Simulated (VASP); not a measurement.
# Al3BAs2 (P-4m2) in VASP: relaxation of cell and atoms with PBE

Aim: the relaxation of cell and atoms of Al3BAs2 with PBE.

All numbers are computed with VASP 6.6.1; they aren't measurements. Logs are shortened: lines on timing, memory, paths and dates and some standing lists are left out, and cuts for length are marked.

### Step 1. The cell of the first run

The structure is tetragonal, space group P-4m2 (No. 115). The conventional cell has a = 3.898 Å, b = 3.898 Å, c = 9.444 Å, α = 90.00°, β = 90.00°, γ = 90.00°. Al (site symmetry 2mm) has 2 B at 2.13 Å and 2 As at 2.48 Å within 2.8 Å. Within 3.1 Å of Al (site symmetry -4m2) lie 2 As at 2.32 Å. B (site symmetry -4m2) has 4 Al at 2.13 Å within 2.8 Å. Within 3.1 Å of As (site symmetry 2mm) lie 3 Al at 2.32 to 2.48 Å.

The cell was generated, and may not be a known phase.

### Step 2. Relaxation of cell and atoms, PBE

INCAR reads:

```
PREC = Accurate
ENCUT = 600
EDIFF = 1E-6
ISMEAR = 0
SIGMA = 0.1
LREAL = False
LASPH = True
NELM = 80
ALGO = Normal
ISIF = 3
LWAVE = False
LCHARG = False
GGA = PE
IBRION = 2
NSW = 100
EDIFFG = -0.01
```

KPOINTS reads:

```
regular mesh
0
Gamma
  10 10 4
```

POSCAR reads:

```
Al3BAs2
1.0
    3.8975035505      0.0000000000      0.0000000000
    0.0000000000      3.8975035505      0.0000000000
    0.0000000000      0.0000000000      9.4436899158
Al B As
3 1 2
Direct
    0.0000000000      0.5000000000      0.5917767838
    0.5000000000      0.0000000000      0.4082232162
    0.5000000000      0.5000000000      0.0000000000
    0.0000000000      0.0000000000      0.5000000000
    0.5000000000      0.5000000000      0.7544482950
    0.5000000000      0.5000000000      0.2455517050
```

Potentials or basis: VASP PAW PBE potentials, release 64 (Al, B, As).

Run with:

```
cat potpaw_PBE.64/Al/POTCAR potpaw_PBE.64/B/POTCAR potpaw_PBE.64/As/POTCAR > POTCAR
mpirun -np 1 vasp_std > vasp.out
```

OUTCAR:

```text
PREC = Accurate
   ENCUT = 600
   EDIFF = 1E-6
   ISMEAR = 0
   LREAL = False
   LASPH = True
   NELM = 80
   ISIF = 3
   GGA = PE
   IBRION = 2
   NSW = 100
   EDIFFG = -0.01

 ion  position               nearest neighbor table
   1  0.000  0.500  0.592-   4 2.13   4 2.13   5 2.48   5 2.48   2 3.26   2 3.26   2 3.26   2 3.26

   2  0.500  0.000  0.408-   4 2.13   4 2.13   6 2.48   6 2.48   1 3.26   1 3.26   1 3.26   1 3.26

   3  0.500  0.500  0.000-   5 2.32   6 2.32
   4  0.000  0.000  0.500-   1 2.13   2 2.13   1 2.13   2 2.13
   5  0.500  0.500  0.754-   3 2.32   1 2.48   1 2.48
   6  0.500  0.500  0.246-   3 2.32   2 2.48   2 2.48

  LATTYP: Found a simple tetragonal cell.
 ALAT       =     3.8975035505
 C/A-ratio  =     2.4230099584

  Lattice vectors:

 A1 = (   3.8975035505,   0.0000000000,   0.0000000000)
 A2 = (   0.0000000000,   3.8975035505,   0.0000000000)
 A3 = (   0.0000000000,   0.0000000000,   9.4436899158)

Analysis of symmetry for initial positions (statically):
=====================================================================
 Subroutine PRICEL returns:
 Original cell was already a primitive cell.

 Routine SETGRP: Setting up the symmetry group for a
 simple tetragonal supercell.

 Subroutine GETGRP returns: Found  8 space group operations
 (whereof  8 operations were pure point group operations)
 out of a pool of 16 trial point group operations.

The static configuration has the point symmetry D_2d.

Analysis of symmetry for dynamics (positions and initial velocities):
=====================================================================
 Subroutine PRICEL returns:
 Original cell was already a primitive cell.

 Routine SETGRP: Setting up the symmetry group for a
 simple tetragonal supercell.

 Subroutine GETGRP returns: Found  8 space group operations
 (whereof  8 operations were pure point group operations)
 out of a pool of 16 trial point group operations.

The dynamic configuration has the point symmetry D_2d.

 Subroutine INISYM returns: Found  8 space group operations
 (whereof  8 operations are pure point group operations),
 and found     1 'primitive' translations

----------------------------------------------------------------------------------------

                                     Primitive cell
[... 118 lines left out ...]
     AMIX     =   0.40;   BMIX     =  1.00
     AMIX_MAG =   1.60;   BMIX_MAG =  1.00
  volume/ion in A,a.u.               =      23.91       161.35
  Fermi-wavevector in a.u.,A,eV,Ry     =   0.876283  1.655934 10.447519  0.767871
  Thomas-Fermi vector in A             =   1.996071
   LORBIT       =      0    0 simple, 1 ext, 2 COOP (PROOUT), +10 PAW based schemes
   GGA     = PE    functional components
   LHFCALC =     F    Hartree Fock is set to
   AEXX    =    0.0000 exact exchange contribution
   IVDW    =     0    specifies the selected vdW correction
   LEPSILON=     F    determine dielectric tensor
   LRPA    =     F    only Hartree local field effects (RPA)
 conjugate gradient relaxation of ions
 non-spin polarized calculation
 Gauss-broadening in eV      SIGMA  =   0.10
  energy-cutoff  :      600.00
  volume of cell :      143.45
 maximum number of plane-waves:      4824
 NGX is ok and might be reduce to    32

--------------------------------------- Ionic step        1  -------------------------------------------

 number of electron      22.0000000 magnetization

 Free energy of the ion-electron system (eV)
  ---------------------------------------------------
  ext. energy  EPLUGINS =         0.00000000
  ---------------------------------------------------
  free energy    TOTEN  =       -24.55906883 eV

  energy without entropy =      -24.54777981  energy(sigma->0) =      -24.55342432

------------------------ aborting loop because EDIFF is reached ----------------------------------------

  FORCE on cell =-STRESS in cart. coord.  units (eV):
  Direction    XX          YY          ZZ          XY          YZ          ZX
  --------------------------------------------------------------------------------------
  -------------------------------------------------------------------------------------
  Total       -0.3002857     -0.3002857      0.5060951      0.0000000      0.0000000      0.0000000
  in kB       -3.3537483     -3.3537483      5.6523357      0.0000000      0.0000000      0.0000000
  external PRESSURE =      -0.3517203 kB  Pullay stress =       0.0000000 kB
[... 307 lines left out ...]
--------------------------------------- Ionic step        9  -------------------------------------------

 number of electron      22.0000001 magnetization

 Free energy of the ion-electron system (eV)
  ---------------------------------------------------
  ext. energy  EPLUGINS =         0.00000000
  ---------------------------------------------------
  free energy    TOTEN  =       -24.56316117 eV

  energy without entropy =      -24.55352390  energy(sigma->0) =      -24.55834253

 E-fermi :   3.0035     XC(G=0):  -8.5156

 val. band max:        2.9791457882   @ k =   0.2000   0.1000   0.5000
 cond. band min:       3.0082175109   @ k =   0.3000   0.2000   0.5000
 fundamental gap:      0.0290717227
 Fermi energy:         3.0035115963

 k-point     1 :       0.0000    0.0000    0.0000
  band No.  band energies     occupation
      1      -8.6301      2.00000
      2      -8.1270      2.00000
      3      -5.4303      2.00000
      4      -1.9496      2.00000
      5      -1.3301      2.00000
      6       1.1647      2.00000
      7       1.1647      2.00000
      8       2.5155      2.00000
      9       2.5155      2.00000
     10       3.0542      0.47368
     11       3.3651      0.00000
     12       3.5398      0.00000
     13       3.5398      0.00000
     14       5.1595      0.00000
[... 401 lines left out ...]
      2      -8.0453      2.00000
      3      -5.0879      2.00000
      4      -2.4768      2.00000
      5      -0.9909      2.00000
      6       0.1603      2.00000
      7       0.9498      2.00000
      8       1.4270      2.00000
      9       2.1254      2.00000
     10       2.5394      2.00000
     11       3.1777      0.01374
     12       3.6784      0.00000
     13       4.2037      0.00000
     14       5.4804      0.00000
     15       6.0527      0.00000

 [... further k-points ...]

------------------------ aborting loop because EDIFF is reached ----------------------------------------

  FORCE on cell =-STRESS in cart. coord.  units (eV):
  Direction    XX          YY          ZZ          XY          YZ          ZX
  --------------------------------------------------------------------------------------
  -------------------------------------------------------------------------------------
  Total       -0.0074616     -0.0074616     -0.0162809      0.0000000      0.0000000      0.0000000
  in kB       -0.0837612     -0.0837612     -0.1827618      0.0000000      0.0000000      0.0000000
  external PRESSURE =      -0.1167614 kB  Pullay stress =       0.0000000 kB
[... 21 lines left out ...]
  FREE ENERGIE OF THE ION-ELECTRON SYSTEM (eV)
  ---------------------------------------------------
  free  energy   TOTEN  =       -24.5631611685 eV

  energy  without entropy=      -24.5535239010  energy(sigma->0) =      -24.55834253

 reached required accuracy - stopping structural energy minimisation
```

OSZICAR:

```text
N       E                     dE             d eps       ncg     rms          rms(c)
DAV:   1     0.740407820610E+02    0.74041E+02   -0.89282E+03  1890   0.130E+03
DAV:   2    -0.210232325048E+02   -0.95064E+02   -0.92860E+02  2432   0.170E+02
DAV:   3    -0.278552264315E+02   -0.68320E+01   -0.67685E+01  2514   0.492E+01
[... 62 lines left out ...]
DAV:   3    -0.245631328553E+02    0.59532E-06   -0.91171E-06  2212   0.174E-02
   8 F= -.24563133E+02 E0= -.24558287E+02  d E =-.117861E-03
       N       E                     dE             d eps       ncg     rms          rms(c)
DAV:   1    -0.245631592262E+02   -0.25776E-04   -0.10302E-03  2030   0.217E-01    0.123E-02
DAV:   2    -0.245631613669E+02   -0.21406E-05   -0.59423E-05  2548   0.478E-02    0.819E-03
DAV:   3    -0.245631611685E+02    0.19838E-06   -0.62323E-06  2177   0.144E-02
   9 F= -.24563161E+02 E0= -.24558343E+02  d E =-.146174E-03
```

Wall time 7.6 min (1 thread of AMD EPYC 7R13 (Zen 3), shared host); peak memory 0.38 GiB.

Results:

* Free energy: -24.5632 eV
* Relaxed volume: 23.79 Å³/atom
* Relaxed cell: a = 3.872 Å, b = 3.872 Å, c = 9.521 Å, α = 90.00°, β = 90.00°, γ = 90.00°
* Space group after relaxing (to 0.1 Å): P-4m2 (No. 115)
* Energy gained by relaxing: 0.7 meV/atom
* Ionic steps: 9
* Pressure after relaxing: 0.0 GPa
* Band gap on the k mesh: zero (bands 11 and 12 overlap by 1.60 eV)

Forces in eV/Å, atoms in the order of the input:
```
Al   0.000  0.000  0.000
Al   0.000  0.000  0.000
Al   0.000  0.000  0.000
B    0.000  0.000  0.000
As   0.000  0.000  0.002
As   0.000  0.000 -0.002
```

Step by step:
| step | energy change (eV) | largest force (eV/Å) | pressure (GPa) | volume (Å³) |
| --- | --- | --- | --- | --- |
| 1 | 0.0000 | 0.0122 | -0.04 | 143.45 |
| 2 | -0.0023 | 0.0659 | -0.12 | 143.34 |
| 3 | -0.0026 | 0.0915 | -0.16 | 143.29 |
| 4 | -0.0035 | 0.0512 | 0.02 | 142.70 |
| 5 | -0.0036 | 0.0333 | 0.10 | 142.44 |
| 6 | -0.0039 | 0.0312 | 0.03 | 142.63 |
| 7 | -0.0039 | 0.0323 | -0.02 | 142.73 |
| 8 | -0.0041 | 0.0142 | -0.01 | 142.73 |
| 9 | -0.0041 | 0.0022 | -0.01 | 142.73 |

Final structure:
```
Al B As
1.0
     3.87186    0.00000    0.00000
     0.00000    3.87186    0.00000
     0.00000    0.00000    9.52057
Al B As
3 1 2
Direct
  0.00000 0.50000 0.59251
  0.50000 0.00000 0.40749
  0.50000 0.50000 0.00000
  0.00000 0.00000 0.50000
  0.50000 0.50000 0.75585
  0.50000 0.50000 0.24415
```

The gap in the log of VASP goes by the Fermi energy; the results here count the filled bands.